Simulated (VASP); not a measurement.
# Ge (Fddd) in VASP: notebook, part 2 of 2

VASP 6.6.1. Earlier steps stand in the parts before.

## 3. Single point, PBEsol (strain +0.0250 x Voigt [0, 0, 0, 0, 0, 1])

The input, INCAR:

```
SYSTEM = Ge
PREC = Accurate
ENCUT = 520
EDIFF = 1E-6
ISMEAR = 0
SIGMA = 0.15
LREAL = .FALSE.
LASPH = .TRUE.
NELM = 100
ALGO = Normal
ISIF = 2
LWAVE = .FALSE.
LCHARG = .TRUE.
GGA = PS
LELF = .TRUE.
LVHAR = .TRUE.
NBANDS = 21
```

The input, KPOINTS:

```
regular mesh
0
G
  20 20 20
  0 0 0
```

The input, POSCAR:

```
Ge
1.0
   -2.5423085975      2.5423085975      1.3974126432
    2.5423085975     -2.5423085975      1.3974126432
    2.6066708405      2.6066708405     -1.3974126432
Ge
2
Direct
    0.2500000000      0.7500000000      0.5000000000
    0.5000000000      0.5000000000      0.0000000000
```

Potentials or basis: VASP PAW PBE potentials, release 64 (Ge_d).

Command:

```
cat potpaw_PBE.64/Ge_d/POTCAR > POTCAR
mpirun -np 1 vasp_std > vasp.out
```

OUTCAR:

```text
SYSTEM = Ge
   PREC = Accurate
   ENCUT = 520
   EDIFF = 1E-6
   ISMEAR = 0
   LREAL = .FALSE.
   LASPH = .TRUE.
   NELM = 100
   ISIF = 2
   GGA = PS

 ion  position               nearest neighbor table
   1  0.250  0.750  0.500-   2 2.67   2 2.67   2 2.67   2 2.67
   2  0.500  0.500  0.000-   1 2.67   1 2.67   1 2.67   1 2.67

  LATTYP: Found a face centered orthorhombic cell.
 ALAT       =     2.7948252864
 B/A-ratio  =     2.5728744590
 C/A-ratio  =     2.6380105212

  Lattice vectors:

 A1 = (   5.1489794380,   0.0643622430,   0.0000000000)
 A2 = (   2.6066708405,   2.6066708405,   1.3974126432)
 A3 = (   2.5423085975,  -2.5423085975,   1.3974126432)

Analysis of symmetry for initial positions (statically):
=====================================================================
 Subroutine PRICEL returns:
 Original cell was already a primitive cell.

 Routine SETGRP: Setting up the symmetry group for a
 face centered orthorhombic supercell.

 Subroutine GETGRP returns: Found  8 space group operations
 (whereof  4 operations were pure point group operations)
 out of a pool of  8 trial point group operations.

The static configuration has the point symmetry D_2 .
 The point group associated with its full space group is D_2h.

Analysis of symmetry for dynamics (positions and initial velocities):
=====================================================================
 Subroutine PRICEL returns:
 Original cell was already a primitive cell.

 Routine SETGRP: Setting up the symmetry group for a
 face centered orthorhombic supercell.

 Subroutine GETGRP returns: Found  8 space group operations
 (whereof  4 operations were pure point group operations)
 out of a pool of  8 trial point group operations.

The dynamic configuration has the point symmetry D_2 .
 The point group associated with its full space group is D_2h.

 Subroutine INISYM returns: Found  8 space group operations
 (whereof  4 operations are pure point group operations),
 and found     1 'primitive' translations

----------------------------------------------------------------------------------------

                                     Primitive cell

  volume of cell :      37.0424

  direct lattice vectors                    reciprocal lattice vectors
    -2.542308597  2.542308597  1.397412643    -0.002428045  0.194243595  0.357804119
     2.542308597 -2.542308597  1.397412643     0.194243595 -0.002428045  0.357804119
     2.606670841  2.606670841 -1.397412643     0.191815550  0.191815550  0.000000000

  length of vectors
     3.857386175  3.857386175  3.942363230     0.407136657  0.407136657  0.271268152

  position of ions in fractional coordinates (direct lattice)
     0.250000000  0.750000000  0.500000000
     0.500000000  0.500000000  0.000000000

  ion indices of the primitive-cell ions
   primitive index   ion index
                 1           1
                 2           2

----------------------------------------------------------------------------------------

 KPOINTS: regular mesh

Automatic generation of k-mesh.
 Grid dimensions read from file:
 generate k-points for:   20   20   20

 Generating k-lattice:

  Cartesian coordinates                     Fractional coordinates (reciprocal lattice)
    -0.000121402  0.009712180  0.017890206     0.050000000  0.000000000  0.000000000
     0.009712180 -0.000121402  0.017890206     0.000000000  0.050000000  0.000000000
     0.009590777  0.009590777  0.000000000     0.000000000  0.000000000  0.050000000

  Length of vectors
     0.020356833  0.020356833  0.013563408

  Shift w.r.t. Gamma in fractional coordinates (k-lattice)
     0.000000000  0.000000000  0.000000000

 Subroutine IBZKPT returns following result:
 ===========================================

 Found   1166 irreducible k-points:

 Following reciprocal coordinates:
            Coordinates               Weight
  0.000000  0.000000  0.000000      1.000000
  0.050000  0.000000  0.000000      8.000000
  0.100000 -0.000000  0.000000      8.000000
  0.150000  0.000000  0.000000      8.000000
  0.200000 -0.000000  0.000000      8.000000
  0.250000 -0.000000  0.000000      8.000000
[... 16 lines left out ...]
 -0.400000  0.050000  0.000000      8.000000
 -0.350000  0.050000  0.000000      8.000000
 [... further k-points ...]
   k-points           NKPTS =   1166   k-points in BZ     NKDIM =   1166   number of bands    NBANDS=     21
   number of dos      NEDOS =    301   number of ions     NIONS =      2
   total plane-waves  NPLWV =  27000
   dimension x,y,z NGX =    30 NGY =   30 NGZ =   30
   dimension x,y,z NGXF=    60 NGYF=   60 NGZF=   60
   ions per type =               2
   NGX,Y,Z   is equivalent  to a cutoff of  12.93, 12.93, 12.65 a.u.
   NGXF,Y,Z  is equivalent  to a cutoff of  25.86, 25.86, 25.30 a.u.
 SYSTEM =  Ge
   PREC   = accura    normal or accurate (medium, high low for compatibility)
   ISTART =      0    job   : 0-new  1-cont  2-samecut
   ICHARG =      2    charge: 1-file 2-atom 10-const
   ISPIN  =      1    spin polarized calculation?
   LNONCOLLINEAR =      F non collinear calculations
   LSORBIT =      F    spin-orbit coupling
   LASPH  =      T    aspherical Exc in radial PAW
   ENCUT  =  520.0 eV  38.22 Ry    6.18 a.u.   7.17  7.17  7.33*2*pi/ulx,y,z
   NELM   =    100;   NELMIN=  2; NELMDL= -5     # of ELM steps
   EDIFF  = 0.1E-05   stopping-criterion for ELM
   LREAL  =      F    real-space projection
   EDIFFG = 0.1E-04   stopping-criterion for IOM
   NSW    =      0    number of steps for IOM
   IBRION =     -1    ionic relax: 0-MD 1-quasi-New 2-CG
   NFREE  =      0    steps in history (QN), initial steepest desc. (CG)
   ISIF   =      2    stress and relaxation
   ISYM   =      2    0-nonsym 1-usesym 2-fastsym
   POTIM  = 0.5000    time-step for ionic-motion
   TEBEG  =    0.0;   TEEND  =   0.0 temperature during run
   PSTRESS=    0.0 pullay stress
   NELECT =      28.0000    total number of electrons
   NUPDOWN=      -1.0000    fix difference up-down
   EMIN   =  10.00;   EMAX   =-10.00  energy-range for DOS
   EFERMI =   0.00;   METHOD = LEGACY
   ISMEAR =     0;   SIGMA  =   0.15  broadening in eV -4-tet -1-fermi 0-gaus
   EFERMI_NEDOS =   21; number of points for ismear=-14 and -15
   IALGO  =     38    algorithm
   IMIX   =      4    mixing-type and parameters
     AMIX     =   0.40;   BMIX     =  1.00
     AMIX_MAG =   1.60;   BMIX_MAG =  1.00
  volume/ion in A,a.u.               =      18.52       124.99
  Fermi-wavevector in a.u.,A,eV,Ry     =   1.491287  2.818123 30.258485  2.223936
  Thomas-Fermi vector in A             =   2.603961
   LORBIT       =      0    0 simple, 1 ext, 2 COOP (PROOUT), +10 PAW based schemes
   GGA     = PS    functional components
   LHFCALC =     F    Hartree Fock is set to
   AEXX    =    0.0000 exact exchange contribution
   IVDW    =     0    specifies the selected vdW correction
   LEPSILON=     F    determine dielectric tensor
   LRPA    =     F    only Hartree local field effects (RPA)
 non-spin polarized calculation
 Gauss-broadening in eV      SIGMA  =   0.15
  energy-cutoff  :      520.00
  volume of cell :       37.04
 maximum number of plane-waves:      1013
 NGX is ok and might be reduce to    30

 number of electron      28.0000017 magnetization

 Free energy of the ion-electron system (eV)
  ---------------------------------------------------
  ext. energy  EPLUGINS =         0.00000000
  ---------------------------------------------------
  free energy    TOTEN  =        -9.53597012 eV

  energy without entropy =       -9.52708524  energy(sigma->0) =       -9.53152768

 E-fermi :   6.6435     XC(G=0): -11.4705

 val. band max:        6.6417612730   @ k =   0.3000   0.0500   0.0500
 cond. band min:       6.6469306224   @ k =  -0.2000   0.2000   0.3000
 fundamental gap:      0.0051693494
 Fermi energy:         6.6435261673

 k-point     1 :       0.0000    0.0000    0.0000
  band No.  band energies     occupation
      1     -18.0120      2.00000
      2     -17.9673      2.00000
      3     -17.9373      2.00000
      4     -17.9340      2.00000
      5     -17.8290      2.00000
      6     -17.8282      2.00000
[... 13 lines left out ...]
     20      18.2328      0.00000
     21      19.2045      0.00000
[... 529 lines left out ...]
 k-point    24 :      -0.3500    0.0500    0.0000
  band No.  band energies     occupation
      1     -17.9770      2.00000
      2     -17.9064      2.00000
      3     -17.9010      2.00000
      4     -17.8946      2.00000
      5     -17.8696      2.00000
      6     -17.8479      2.00000
[... 13 lines left out ...]
     20      15.4985      0.00000
     21      17.6642      0.00000

 [... further k-points ...]

------------------------ aborting loop because EDIFF is reached ----------------------------------------

  FORCE on cell =-STRESS in cart. coord.  units (eV):
  Direction    XX          YY          ZZ          XY          YZ          ZX
  --------------------------------------------------------------------------------------
  -------------------------------------------------------------------------------------
  Total       -0.2476267     -0.2476267     -0.0281504     -0.3068413      0.0000000      0.0000000
  in kB      -10.7104816    -10.7104816     -1.2175758    -13.2716600      0.0000000      0.0000000
  external PRESSURE =      -7.5461797 kB  Pullay stress =       0.0000000 kB

 VOLUME and BASIS-vectors are now :
 -----------------------------------------------------------------------------
  energy-cutoff  :      520.00
  volume of cell :       37.04
      direct lattice vectors                 reciprocal lattice vectors
    -2.542308597  2.542308597  1.397412643    -0.002428045  0.194243595  0.357804119
     2.542308597 -2.542308597  1.397412643     0.194243595 -0.002428045  0.357804119
     2.606670841  2.606670841 -1.397412643     0.191815550  0.191815550  0.000000000

 POSITION                                       TOTAL-FORCE (eV/Angst)
 -----------------------------------------------------------------------------------
      2.57449      0.03218      0.69871         0.000000     -0.000000      0.000000
      0.00000      0.00000      1.39741        -0.000000      0.000000     -0.000000
 -----------------------------------------------------------------------------------
    total drift:                                0.000000     -0.000000      0.000000

  FREE ENERGIE OF THE ION-ELECTRON SYSTEM (eV)
  ---------------------------------------------------
  free  energy   TOTEN  =        -9.5359701152 eV

  energy  without entropy=       -9.5270852400  energy(sigma->0) =       -9.53152768
```

OSZICAR:

```text
N       E                     dE             d eps       ncg     rms          rms(c)
DAV:   1     0.174728856787E+03    0.17473E+03   -0.14102E+04 56001   0.383E+03
DAV:   2     0.141833849673E+02   -0.16055E+03   -0.15567E+03 49242   0.592E+02
DAV:   3    -0.893325163634E+01   -0.23117E+02   -0.22927E+02 55767   0.133E+02
DAV:   4    -0.957170974083E+01   -0.63846E+00   -0.63798E+00 54829   0.257E+01
DAV:   5    -0.958106258690E+01   -0.93528E-02   -0.93526E-02 55378   0.340E+00    0.217E+00
DAV:   6    -0.954873690020E+01    0.32326E-01   -0.32791E-02 66739   0.321E+00    0.118E+00
DAV:   7    -0.953649555793E+01    0.12241E-01   -0.17524E-02 66787   0.205E+00    0.137E-01
DAV:   8    -0.953596565405E+01    0.52990E-03   -0.23538E-03 59069   0.894E-01    0.450E-02
DAV:   9    -0.953596984705E+01   -0.41930E-05   -0.55855E-05 60374   0.969E-02    0.976E-03
DAV:  10    -0.953597011521E+01   -0.26816E-06   -0.28171E-06 47768   0.217E-02
   1 F= -.95359701E+01 E0= -.95315277E+01  d E =-.888488E-02
```

It took 14 min on 1 thread of AMD EPYC 7R43 (Zen 3), shared host; peak memory 0.7 GiB.

What came out:

* Free energy: -9.5360 eV
* Pressure: -0.8 GPa
* Band gap on the k mesh: zero (bands 14 and 15 overlap by 5.28 eV)

Stress tensor (GPa, compression positive):
```
-1.07 -1.33  0.00
-1.33 -1.07  0.00
 0.00  0.00 -0.12
```

Caveat: the cell differs from its parent crystal (strain +0.0250 x Voigt [0, 0, 0, 0, 0, 1]); the PAW data sets were made with another functional, which shifts forces and pressure a little.
